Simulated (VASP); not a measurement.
# Li (Im-3m) in VASP: single point with PBE

Aim: the single point of Li with PBE.

Everything below comes from runs of VASP 6.6.1. Logs are shortened: lines on timing, memory, paths and dates and some standing lists are left out, and cuts for length are marked.

## Step 1: The cell of the first run

It takes space group Im-3m (No. 229, cubic). Conventional cell: a = 3.529 Å, b = 3.529 Å, c = 3.529 Å, α = 90.00°, β = 90.00°, γ = 90.00°. Within 4.0 Å of Li (site symmetry m-3m) lie 14 Li at 3.06 to 3.53 Å.

## Step 2: Single point, PBE, collinear spin

INCAR reads:

```
SYSTEM = Li
ALGO = Normal
EDIFF = 1E-6
ENCUT = 750
GGA = PE
GGA_COMPAT = .False.
ISIF = 2
ISMEAR = 0
ISPIN = 2
LASPH = .True.
LCHARG = .False.
LORBIT = 11
LREAL = .False.
LWAVE = .False.
MAGMOM = -0.02
NBANDS = 12
NELM = 200
PREC = Accurate
SIGMA = 0.0102
```

KPOINTS reads:

```
k-points
0
Gamma
  9 9 9
  0 0 0
```

POSCAR reads:

```
Li
1.0
   -1.7643408200      1.7643408200      1.7643408200
    1.7643408200     -1.7643408200      1.7643408200
    1.7643408200      1.7643408200     -1.7643408200
Li
1
Direct
    0.0000000000      0.0000000000      0.0000000000
```

Potentials or basis: VASP PAW PBE potentials, release 64 (Li_sv).

Run with:

```sh
> cat potpaw_PBE.64/Li_sv/POTCAR > POTCAR
> mpirun -np 1 vasp_std > vasp.out
```

OUTCAR:

```text
SYSTEM = Li
   EDIFF = 1E-6
   ENCUT = 750
   GGA = PE
   ISIF = 2
   ISMEAR = 0
   ISPIN = 2
   LASPH = .True.
   LORBIT = 11
   LREAL = .False.
   NELM = 200
   PREC = Accurate

 ion  position               nearest neighbor table
   1  0.000  0.000  0.000-

  LATTYP: Found a body centered cubic cell.
 ALAT       =     3.5286816400

  Lattice vectors:

 A1 = (  -1.7643408200,   1.7643408200,   1.7643408200)
 A2 = (   1.7643408200,  -1.7643408200,   1.7643408200)
 A3 = (   1.7643408200,   1.7643408200,  -1.7643408200)

Analysis of symmetry for initial positions (statically):
=====================================================================
 Subroutine PRICEL returns:
 Original cell was already a primitive cell.

 Routine SETGRP: Setting up the symmetry group for a
 body centered cubic supercell.

 Subroutine GETGRP returns: Found 48 space group operations
 (whereof 48 operations were pure point group operations)
 out of a pool of 48 trial point group operations.

The static configuration has the point symmetry O_h .

Analysis of symmetry for dynamics (positions and initial velocities):
=====================================================================
 Subroutine PRICEL returns:
 Original cell was already a primitive cell.

 Routine SETGRP: Setting up the symmetry group for a
 body centered cubic supercell.

 Subroutine GETGRP returns: Found 48 space group operations
 (whereof 48 operations were pure point group operations)
 out of a pool of 48 trial point group operations.

The dynamic configuration has the point symmetry O_h .

Analysis of structural, dynamic, and magnetic symmetry:
=====================================================================
 Subroutine PRICEL returns:
 Original cell was already a primitive cell.

 Routine SETGRP: Setting up the symmetry group for a
 body centered cubic supercell.

 Subroutine GETGRP returns: Found 48 space group operations
 (whereof 48 operations were pure point group operations)
 out of a pool of 48 trial point group operations.

The overall configuration has the point symmetry O_h .

 Subroutine INISYM returns: Found 48 space group operations
 (whereof 48 operations are pure point group operations),
 and found     1 'primitive' translations

----------------------------------------------------------------------------------------

                                     Primitive cell

  volume of cell :      21.9689

  direct lattice vectors                    reciprocal lattice vectors
    -1.764340820  1.764340820  1.764340820     0.000000000  0.283391958  0.283391958
[... 121 lines left out ...]

 number of electron       2.9999997 magnetization      -0.0452258

 Free energy of the ion-electron system (eV)
  ---------------------------------------------------
  ext. energy  EPLUGINS =         0.00000000
  ---------------------------------------------------
  free energy    TOTEN  =        -1.90090884 eV

  energy without entropy =       -1.90071135  energy(sigma->0) =       -1.90081009

 E-fermi :   0.3801     XC(G=0):  -6.8509

 val. band max:        0.3714781711   @ k =   0.4444   0.0000   0.0000
 cond. band min:       0.3830425925   @ k =  -0.3333   0.4444   0.1111
 fundamental gap:      0.0115644215
 Fermi energy:         0.3800973836

 spin component 1

 k-point     1 :       0.0000    0.0000    0.0000
  band No.  band energies     occupation
      1     -46.2492      1.00000
      2      -3.0113      1.00000
      3      14.2111      0.00000
      4      14.2111      0.00000
      5      14.2111      0.00000
      6      18.8494      0.00000
      7      18.8494      0.00000
      8      18.8494      0.00000
      9      19.7877      0.00000
     10      19.7877      0.00000
     11      20.1165      0.00000
     12      20.1165      0.00000
[... 333 lines left out ...]
      1     -46.2328      1.00000
      2       1.5145      0.00000
      3       3.6512      0.00000
      4       7.4882      0.00000
      5      11.8717      0.00000
      6      14.8322      0.00000
      7      17.4833      0.00000
      8      17.5836      0.00000
      9      21.9868      0.00000
     10      28.3406      0.00000
     11      30.2275      0.00000
     12      32.8309      0.00000

 [... further k-points ...]

 spin component 2

 k-point     1 :       0.0000    0.0000    0.0000
  band No.  band energies     occupation
      1     -46.2585      1.00000
      2      -3.1008      1.00000
      3      14.1749      0.00000
      4      14.1749      0.00000
      5      14.1749      0.00000
      6      18.7564      0.00000
      7      18.7564      0.00000
      8      18.7564      0.00000
      9      19.6933      0.00000
     10      19.6933      0.00000
     11      20.0169      0.00000
     12      20.0169      0.00000
[... 333 lines left out ...]
      1     -46.2421      1.00000
      2       1.4299      0.00000
      3       3.5667      0.00000
      4       7.4139      0.00000
      5      11.8094      0.00000
      6      14.7534      0.00000
      7      17.4123      0.00000
      8      17.5004      0.00000
      9      21.9168      0.00000
     10      28.2874      0.00000
     11      30.1541      0.00000
     12      32.7611      0.00000

 [... further k-points ...]

------------------------ aborting loop because EDIFF is reached ----------------------------------------

  FORCE on cell =-STRESS in cart. coord.  units (eV):
  Direction    XX          YY          ZZ          XY          YZ          ZX
  --------------------------------------------------------------------------------------
  -------------------------------------------------------------------------------------
  Total       -0.1514774     -0.1514774     -0.1514774     -0.0000000      0.0000000     -0.0000000
  in kB      -11.0471663    -11.0471663    -11.0471663     -0.0000000      0.0000000     -0.0000000
  external PRESSURE =     -11.0471663 kB  Pullay stress =       0.0000000 kB

 VOLUME and BASIS-vectors are now :
 -----------------------------------------------------------------------------
  energy-cutoff  :      750.00
  volume of cell :       21.97
      direct lattice vectors                 reciprocal lattice vectors
    -1.764340820  1.764340820  1.764340820     0.000000000  0.283391958  0.283391958
     1.764340820 -1.764340820  1.764340820     0.283391958  0.000000000  0.283391958
     1.764340820  1.764340820 -1.764340820     0.283391958  0.283391958  0.000000000

 POSITION                                       TOTAL-FORCE (eV/Angst)
 -----------------------------------------------------------------------------------
      0.00000      0.00000      0.00000         0.000000      0.000000      0.000000
 -----------------------------------------------------------------------------------
    total drift:                               -0.000000     -0.000000     -0.000000

  FREE ENERGIE OF THE ION-ELECTRON SYSTEM (eV)
  ---------------------------------------------------
  free  energy   TOTEN  =        -1.9009088404 eV

  energy  without entropy=       -1.9007113474  energy(sigma->0) =       -1.90081009

 total charge

# of ion       s       p       d       tot
------------------------------------------
    1        2.031   0.037   0.000   2.068

 magnetization (x)

# of ion       s       p       d       tot
------------------------------------------
    1       -0.001  -0.003   0.000  -0.004
```

OSZICAR:

```text
N       E                     dE             d eps       ncg     rms          rms(c)
DAV:   1     0.265884406309E+01    0.26588E+01   -0.81968E+02  1680   0.212E+02
DAV:   2    -0.176624366838E+01   -0.44251E+01   -0.43011E+01  2196   0.477E+01
DAV:   3    -0.190009879439E+01   -0.13386E+00   -0.13290E+00  2204   0.599E+00
DAV:   4    -0.190166404093E+01   -0.15652E-02   -0.15650E-02  1944   0.682E-01
DAV:   5    -0.190168242801E+01   -0.18387E-04   -0.18387E-04  2112   0.734E-02    0.329E-01
DAV:   6    -0.190145435170E+01    0.22808E-03   -0.53298E-04  2248   0.985E-02    0.175E-01
DAV:   7    -0.190065832131E+01    0.79603E-03   -0.62476E-04  2344   0.112E-01    0.126E-01
DAV:   8    -0.190090318332E+01   -0.24486E-03   -0.25677E-04  2020   0.800E-02    0.207E-02
DAV:   9    -0.190090216923E+01    0.10141E-05   -0.31314E-05  1944   0.418E-02    0.128E-02
DAV:  10    -0.190090901701E+01   -0.68478E-05   -0.51337E-06  1808   0.178E-02    0.313E-03
DAV:  11    -0.190090884038E+01    0.17663E-06   -0.54956E-07  1916   0.502E-03
   1 F= -.19009088E+01 E0= -.19008101E+01  d E =-.197493E-03  mag=    -0.0453
```

stdout:

```text
POSCAR found type information on POSCAR Li
 POSCAR found :  1 types and       1 ions
 scaLAPACK will be used
 LDA part: xc-table for (Slater+PW92), standard interpolation
 POSCAR, INCAR and KPOINTS ok, starting setup
 FFT: planning ... GRIDC
 FFT: planning ... GRID_SOFT
 FFT: planning ... GRID
 WAVECAR not read
 entering main loop
```

Wall time 19 s (1 thread of Intel Xeon (Emerald Rapids), shared host); peak memory 0.17 GiB.

What came out:

```yaml
Free_energy: -1.9009 eV
Pressure: -1.1 GPa
Net_moment: -0.05 μB per cell
Valence_electrons_inside_the_program's_atomic_spheres: Li 2.07
```

Levels at points of the mesh, in eV from the Fermi level:
Spin up:
```tsv
k point	band 1	band 2	band 3	band 4
(0.00, 0.00, 0.00)	-46.63	-3.39	13.83	13.83
```
Spin down:
```csv
k point,band 1,band 2,band 3,band 4,band 5
"(0.00, 0.00, 0.00)",-46.64,-3.48,13.79,13.79,13.79
```

Caveat: a moment this small can come from the mesh or the smearing.
